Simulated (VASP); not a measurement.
Write the native input for VASP 6.6.1 that does the following.

```
Task                   : single point
Functional             : PBE
Potentials or basis    : VASP PAW PBE potentials, release 64 (Si, Ge_d)
Cutoff                 : 500 eV
k mesh                 : 6 × 6 × 4
Occupations            : gaussian, width 0.1 eV
Spin                   : no spin polarisation
Dipole correction      : no
Further INCAR settings : ALGO = Normal; EDIFF = 1e-06; NBANDS = 28
```

The structure of Si6Ge lies in POSCAR:

```
Si6Ge
1.0
    5.2278387872      0.0000000000      0.0000000000
   -2.6139193936      4.5274411966      0.0000000000
    0.0000000000      0.0000000000      4.9080152708
Si Ge
6 1
Direct
    0.5000000000      0.5000000000      0.2499645241
    0.5000000000      0.0000000000      0.2499645241
    0.0000000000      0.5000000000      0.2499645241
    0.5000000000      0.5000000000      0.7500354759
    0.5000000000      0.0000000000      0.7500354759
    0.0000000000      0.5000000000      0.7500354759
    0.0000000000      0.0000000000      0.5000000000
```

The cell was generated, and may not be a known phase.

One way to write it, as run:

INCAR

```
SYSTEM = Si6Ge
PREC     = Accurate       ! precision mode
ENCUT    = 500            ! plane-wave cutoff, eV
EDIFF    = 1E-6           ! SCF threshold, eV
ISMEAR   = 0              ! smearing method
SIGMA    = 0.1            ! smearing width, eV
LREAL    = .False.        ! projectors in reciprocal space
LASPH    = .True.         ! aspherical terms in the spheres
NELM     = 120            ! most SCF steps
ALGO     = Normal         ! electronic algorithm
ISIF     = 2              ! what is computed and relaxed
LWAVE    = .False.        ! write WAVECAR
LCHARG   = .True.         ! write CHGCAR
GGA      = PE             ! functional
LELF     = .True.         ! ELF
LVHAR    = .True.       
NBANDS   = 28             ! bands
GGA_COMPAT= .False.
```

KPOINTS

```
regular mesh
0
Gamma
  6 6 4
  0 0 0
```

Potentials or basis: VASP PAW PBE potentials, release 64 (Si, Ge_d).

The run is started by

```console
$ cat potpaw_PBE.64/Si/POTCAR potpaw_PBE.64/Ge_d/POTCAR > POTCAR
$ mpirun -np 1 vasp_std > vasp.out
```

Results of the run:

| Quantity | Value |
| --- | --- |
| Pressure | 0.6 GPa |
| Largest force | 0.191 eV/Å |
| Band gap on the k mesh | zero (bands 19 and 20 overlap by 1.92 eV) |

It took 57 s on 1 thread of Intel Xeon 8481C, on a shared host, peak memory 0.25 GiB.
